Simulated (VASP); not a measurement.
# Be (P6_3/mmc) in VASP: a series of runs

Runs on Be. Level: PBE. Tasks: single point.

All numbers are computed with VASP 6.6.1; they aren't measurements. Logs are shortened: lines on timing, memory, paths and dates and some standing lists are left out, and cuts for length are marked.

## 1. The cell of the first run

Symmetry: P6_3/mmc, No. 194, hexagonal system. Conventional cell: a = 2.263 Å, b = 2.263 Å, c = 3.567 Å, α = 90.00°, β = 90.00°, γ = 120.00°. Be (site symmetry -6m2) has 12 Be at 2.21 to 2.26 Å within 2.9 Å.

## 2. Single point, PBE

INCAR

```
  PREC = Accurate
  ENCUT = 600
  EDIFF = 1E-6
  ISMEAR = 1
  SIGMA = 0.2
  LREAL = False
  LASPH = True
  NELM = 120
  ALGO = Normal
  ISIF = 2
  LWAVE = False
  LCHARG = False
  GGA = PE
  NBANDS = 9
  GGA_COMPAT = False
```

KPOINTS

```
Automatic mesh
0
Gamma
  21 21 12
```

POSCAR

```
Be
1.0
    2.2627411608      0.0000000000      0.0000000000
   -1.1313705804      1.9595913275      0.0000000000
    0.0000000000      0.0000000000      3.5666625749
Be
2
Direct
    0.3333333333      0.6666666667      0.2500000000
    0.6666666667      0.3333333333      0.7500000000
```

Potentials or basis: VASP PAW PBE potentials, release 64 (Be).

Command:

```bash
cat potpaw_PBE.64/Be/POTCAR > POTCAR
mpirun -np 1 vasp_std > vasp.out
```

OUTCAR:

```text
PREC = Accurate
   ENCUT = 600
   EDIFF = 1E-6
   ISMEAR = 1
   LREAL = False
   LASPH = True
   NELM = 120
   ISIF = 2
   GGA = PE

 ion  position               nearest neighbor table
   1  0.333  0.667  0.250-   2 2.21   2 2.21   2 2.21   2 2.21   2 2.21   2 2.21
   2  0.667  0.333  0.750-   1 2.21   1 2.21   1 2.21   1 2.21   1 2.21   1 2.21

  LATTYP: Found a hexagonal cell.
 ALAT       =     2.2627411608
 C/A-ratio  =     1.5762574335

  Lattice vectors:

 A1 = (   2.2627411608,   0.0000000000,   0.0000000000)
 A2 = (  -1.1313705804,   1.9595913275,   0.0000000000)
 A3 = (   0.0000000000,   0.0000000000,   3.5666625749)

Analysis of symmetry for initial positions (statically):
=====================================================================
 Subroutine PRICEL returns:
 Original cell was already a primitive cell.

 Routine SETGRP: Setting up the symmetry group for a
 hexagonal supercell.

 Subroutine GETGRP returns: Found 24 space group operations
 (whereof 12 operations were pure point group operations)
 out of a pool of 24 trial point group operations.

The static configuration has the point symmetry D_3d.
 The point group associated with its full space group is D_6h.

Analysis of symmetry for dynamics (positions and initial velocities):
=====================================================================
 Subroutine PRICEL returns:
 Original cell was already a primitive cell.

 Routine SETGRP: Setting up the symmetry group for a
 hexagonal supercell.

 Subroutine GETGRP returns: Found 24 space group operations
 (whereof 12 operations were pure point group operations)
 out of a pool of 24 trial point group operations.

The dynamic configuration has the point symmetry D_3d.
 The point group associated with its full space group is D_6h.

 Subroutine INISYM returns: Found 24 space group operations
 (whereof 12 operations are pure point group operations),
 and found     1 'primitive' translations

----------------------------------------------------------------------------------------

                                     Primitive cell

  volume of cell :      15.8148

  direct lattice vectors                    reciprocal lattice vectors
     2.262741161  0.000000000  0.000000000     0.441941844  0.255155242  0.000000000
    -1.131370580  1.959591328  0.000000000     0.000000000  0.510310485  0.000000000
     0.000000000  0.000000000  3.566662575     0.000000000  0.000000000  0.280374153

  length of vectors
     2.262741161  2.262741161  3.566662575     0.510310485  0.510310485  0.280374153

  position of ions in fractional coordinates (direct lattice)
     0.333333333  0.666666667  0.250000000
     0.666666667  0.333333333  0.750000000

  ion indices of the primitive-cell ions
   primitive index   ion index
                 1           1
                 2           2

----------------------------------------------------------------------------------------

 KPOINTS: Automatic mesh

Automatic generation of k-mesh.
 Grid dimensions read from file:
 generate k-points for:   21   21   12

 Generating k-lattice:

  Cartesian coordinates                     Fractional coordinates (reciprocal lattice)
     0.021044850  0.012150250  0.000000000     0.047619048  0.000000000  0.000000000
     0.000000000  0.024300499  0.000000000     0.000000000  0.047619048  0.000000000
     0.000000000  0.000000000  0.023364513     0.000000000  0.000000000  0.083333333

  Length of vectors
     0.024300499  0.024300499  0.023364513

  Shift w.r.t. Gamma in fractional coordinates (k-lattice)
     0.000000000  0.000000000  0.000000000

 Subroutine IBZKPT returns following result:
 ===========================================

 Found    336 irreducible k-points:

 Following reciprocal coordinates:
            Coordinates               Weight
  0.000000  0.000000  0.000000      1.000000
  0.047619  0.000000  0.000000      6.000000
  0.095238  0.000000  0.000000      6.000000
  0.142857  0.000000  0.000000      6.000000
  0.190476  0.000000  0.000000      6.000000
  0.238095  0.000000  0.000000      6.000000
[... 16 lines left out ...]
  0.142857  0.095238  0.000000     12.000000
  0.190476  0.095238  0.000000     12.000000
 [... further k-points ...]
   k-points           NKPTS =    336   k-points in BZ     NKDIM =    336   number of bands    NBANDS=      9
   number of dos      NEDOS =    301   number of ions     NIONS =      2
   total plane-waves  NPLWV =   9072
   dimension x,y,z NGX =    18 NGY =   18 NGZ =   28
   dimension x,y,z NGXF=    36 NGYF=   36 NGZF=   56
   ions per type =               2
   NGX,Y,Z   is equivalent  to a cutoff of  13.22, 13.22, 13.05 a.u.
   NGXF,Y,Z  is equivalent  to a cutoff of  26.45, 26.45, 26.10 a.u.
 SYSTEM =  unknown system
   PREC   = accura    normal or accurate (medium, high low for compatibility)
   ISTART =      0    job   : 0-new  1-cont  2-samecut
   ICHARG =      2    charge: 1-file 2-atom 10-const
   ISPIN  =      1    spin polarized calculation?
   LNONCOLLINEAR =      F non collinear calculations
   LSORBIT =      F    spin-orbit coupling
   LASPH  =      T    aspherical Exc in radial PAW
   ENCUT  =  600.0 eV  44.10 Ry    6.64 a.u.   4.52  4.52  7.12*2*pi/ulx,y,z
   NELM   =    120;   NELMIN=  2; NELMDL= -5     # of ELM steps
   EDIFF  = 0.1E-05   stopping-criterion for ELM
   LREAL  =      F    real-space projection
   EDIFFG = 0.1E-04   stopping-criterion for IOM
   NSW    =      0    number of steps for IOM
   IBRION =     -1    ionic relax: 0-MD 1-quasi-New 2-CG
   NFREE  =      0    steps in history (QN), initial steepest desc. (CG)
   ISIF   =      2    stress and relaxation
   ISYM   =      2    0-nonsym 1-usesym 2-fastsym
   POTIM  = 0.5000    time-step for ionic-motion
   TEBEG  =    0.0;   TEEND  =   0.0 temperature during run
   PSTRESS=    0.0 pullay stress
   NELECT =       4.0000    total number of electrons
   NUPDOWN=      -1.0000    fix difference up-down
   EMIN   =  10.00;   EMAX   =-10.00  energy-range for DOS
   EFERMI =   0.00;   METHOD = LEGACY
   ISMEAR =     1;   SIGMA  =   0.20  broadening in eV -4-tet -1-fermi 0-gaus
   EFERMI_NEDOS =   21; number of points for ismear=-14 and -15
   IALGO  =     38    algorithm
   IMIX   =      4    mixing-type and parameters
     AMIX     =   0.40;   BMIX     =  1.00
     AMIX_MAG =   1.60;   BMIX_MAG =  1.00
  volume/ion in A,a.u.               =       7.91        53.36
  Fermi-wavevector in a.u.,A,eV,Ry     =   1.035319  1.956469 14.583876  1.071885
  Thomas-Fermi vector in A             =   2.169656
   LORBIT       =      0    0 simple, 1 ext, 2 COOP (PROOUT), +10 PAW based schemes
   GGA     = PE    functional components
   LHFCALC =     F    Hartree Fock is set to
   AEXX    =    0.0000 exact exchange contribution
   IVDW    =     0    specifies the selected vdW correction
   LEPSILON=     F    determine dielectric tensor
   LRPA    =     F    only Hartree local field effects (RPA)
 non-spin polarized calculation
 Methfessel and Paxton  Order N= 1 SIGMA  =   0.20
  energy-cutoff  :      600.00
  volume of cell :       15.81
 maximum number of plane-waves:       546
 NGX is ok and might be reduce to    18

 number of electron       4.0000000 magnetization

 Free energy of the ion-electron system (eV)
  ---------------------------------------------------
  ext. energy  EPLUGINS =         0.00000000
  ---------------------------------------------------
  free energy    TOTEN  =        -7.53024166 eV

  energy without entropy =       -7.52925697  energy(sigma->0) =       -7.52991343

 E-fermi :   7.0723     XC(G=0): -10.6051

 val. band max:        7.0690863165   @ k =   0.3333   0.0476   0.0000
 cond. band min:       7.0778656005   @ k =   0.3333   0.2857   0.0833
 fundamental gap:      0.0087792840
 Fermi energy:         7.0722798519

 k-point     1 :       0.0000    0.0000    0.0000
  band No.  band energies     occupation
      1      -4.3268      2.00000
      2       2.5738      2.00000
      3       8.1174     -0.00000
      4      23.0390      0.00000
      5      23.0390      0.00000
      6      25.8800      0.00000
      7      25.8800      0.00000
      8      27.9223      0.00000
      9      34.1423      0.00000

 k-point     2 :       0.0476    0.0000    0.0000
  band No.  band energies     occupation
      1      -4.2615      2.00000
      2       2.6593      2.00000
      3       8.1371     -0.00000
      4      22.4853      0.00000
      5      22.6125      0.00000
      6      25.8870      0.00000
      7      26.1147      0.00000
      8      27.8038      0.00000
      9      32.9590      0.00000

 k-point     3 :       0.0952    0.0000    0.0000
  band No.  band energies     occupation
      1      -4.0657      2.00000
      2       2.9157      2.00000
      3       8.1933     -0.00000
      4      21.0766      0.00000
      5      21.7001      0.00000
      6      25.8586      0.00000
      7      26.4213      0.00000
      8      27.4025      0.00000
      9      31.1706      0.00000

 k-point     4 :       0.1429    0.0000    0.0000
  band No.  band energies     occupation
      1      -3.7390      2.00000
      2       3.3423      2.00000
      3       8.2743     -0.00000
      4      19.2468      0.00000
      5      20.6791      0.00000
      6      25.7036      0.00000
      7      26.4287      0.00000
      8      26.5910      0.00000
      9      29.2768      0.00000

 k-point     5 :       0.1905    0.0000    0.0000
  band No.  band energies     occupation
      1      -3.2815      2.00000
      2       3.9381      2.00000
      3       8.3501     -0.00000
      4      17.3225      0.00000
      5      19.6948      0.00000
      6      25.1745      0.00000
      7      25.2493      0.00000
      8      26.1368      0.00000
      9      27.7206      0.00000

 k-point     6 :       0.2381    0.0000    0.0000
  band No.  band energies     occupation
      1      -2.6935      2.00000
      2       4.7009      2.00000
      3       8.3500     -0.00000
      4      15.5402      0.00000
      5      18.8067      0.00000
      6      23.4342      0.00000
      7      23.9168      0.00000
      8      25.6850      0.00000
      9      26.9746      0.00000
[... 169 lines left out ...]
 k-point    21 :       0.4762    0.0476    0.0000
  band No.  band energies     occupation
      1       2.0810      2.00000
      2       3.9414      2.00000
      3      10.7197     -0.00000
      4      13.5620      0.00000
      5      13.7671      0.00000
      6      15.1817      0.00000
      7      18.1599      0.00000
      8      23.8453      0.00000
      9      27.0544      0.00000

 k-point    22 :       0.0952    0.0952    0.0000
  band No.  band energies     occupation
      1      -3.5428      2.00000
      2       3.5979      2.00000
      3       8.3236     -0.00000
      4      18.8166      0.00000
      5      19.4511      0.00000
      6      25.7179      0.00000
      7      26.0518      0.00000
      8      26.1501      0.00000
      9      30.1005      0.00000

 k-point    23 :       0.1429    0.0952    0.0000
  band No.  band energies     occupation
      1      -3.0847      2.00000
      2       4.1929      2.00000
      3       8.4052     -0.00000
      4      17.0367      0.00000
      5      18.4209      0.00000
      6      24.9360      0.00000
      7      25.1451      0.00000
      8      25.5145      0.00000
      9      29.4411      0.00000

 k-point    24 :       0.1905    0.0952    0.0000
  band No.  band energies     occupation
      1      -2.4955      2.00000
      2       4.9548      2.00000
      3       8.4321     -0.00000
      4      15.2444      0.00000
      5      17.5278      0.00000
      6      23.3076      0.00000
      7      24.0320      0.00000
      8      25.0315      0.00000
      9      28.8284      0.00000

 [... further k-points ...]

------------------------ aborting loop because EDIFF is reached ----------------------------------------

  FORCE on cell =-STRESS in cart. coord.  units (eV):
  Direction    XX          YY          ZZ          XY          YZ          ZX
  --------------------------------------------------------------------------------------
  -------------------------------------------------------------------------------------
  Total        0.0136361      0.0136361      0.0176268     -0.0000000      0.0000000      0.0000000
  in kB        1.3814565      1.3814565      1.7857520     -0.0000000      0.0000000      0.0000000
  external PRESSURE =       1.5162217 kB  Pullay stress =       0.0000000 kB

 VOLUME and BASIS-vectors are now :
 -----------------------------------------------------------------------------
  energy-cutoff  :      600.00
  volume of cell :       15.81
      direct lattice vectors                 reciprocal lattice vectors
     2.262741161  0.000000000  0.000000000     0.441941844  0.255155242  0.000000000
    -1.131370580  1.959591328  0.000000000     0.000000000  0.510310485  0.000000000
     0.000000000  0.000000000  3.566662575     0.000000000  0.000000000  0.280374153

 POSITION                                       TOTAL-FORCE (eV/Angst)
 -----------------------------------------------------------------------------------
     -0.00000      1.30639      0.89167         0.000000      0.000000      0.000000
      1.13137      0.65320      2.67500        -0.000000     -0.000000      0.000000
 -----------------------------------------------------------------------------------
    total drift:                                0.000000     -0.000000      0.000000

  FREE ENERGIE OF THE ION-ELECTRON SYSTEM (eV)
  ---------------------------------------------------
  free  energy   TOTEN  =        -7.5302416567 eV

  energy  without entropy=       -7.5292569710  energy(sigma->0) =       -7.52991343
```

Wall time 25 s (1 thread of Intel Xeon 8481C, shared host); peak memory 0.16 GiB.

Results:

* Free energy: -7.5302 eV
* Pressure: 0.2 GPa
* Band gap on the k mesh: zero (bands 2 and 3 overlap by 2.09 eV)

## 3. Single point, PBE (7.43 Å³/atom)

This run uses another cell than the first one, of 7.43 Å³/atom.

INCAR

```
PREC = Accurate
ENCUT = 600
EDIFF = 1E-6
ISMEAR = 1
SIGMA = 0.2
LREAL = F
LASPH = T
NELM = 120
ALGO = Normal
ISIF = 2
LWAVE = F
LCHARG = F
GGA = PE
NBANDS = 9
GGA_COMPAT = F
```

KPOINTS is that of step 2.

POSCAR

```
Be
1.0
    2.2146545472      0.0000000000      0.0000000000
   -1.1073272736      1.9179470985      0.0000000000
    0.0000000000      0.0000000000      3.4998356250
Be
2
Direct
    0.3333333333      0.6666666667      0.2500000000
    0.6666666667      0.3333333333      0.7500000000
```

Potentials or basis: VASP PAW PBE potentials, release 64 (Be).

Command:

```bash
cat potpaw_PBE.64/Be/POTCAR > POTCAR
mpirun -np 1 vasp_std > vasp.out
```

It took 25 s on 1 thread of Intel Xeon (Emerald Rapids), shared host; peak memory 0.16 GiB.

It converged, with:

| Property | Result |
| --- | --- |
| Free energy | -7.5055 eV |
| Pressure | 8.6 GPa |
| Band gap on the k mesh | zero (bands 2 and 3 overlap by 2.15 eV) |

Stress tensor (GPa, compression positive):
```
8.56 0.00 0.00
0.00 8.56 0.00
0.00 0.00 8.69
```

Levels at points of the mesh, in eV from the Fermi level:
```csv
k point,band 1,band 2,band 3,band 4,band 5
"(0.00, 0.00, 0.00)",-11.75,-4.75,1.21,16.81,16.81
"(0.00, 0.00, 0.50)",-9.54,-9.54,11.07,11.07,18.54
```

Caveat: the cell stands under pressure.

The gap in the log of VASP goes by the Fermi energy; the results here count the filled bands.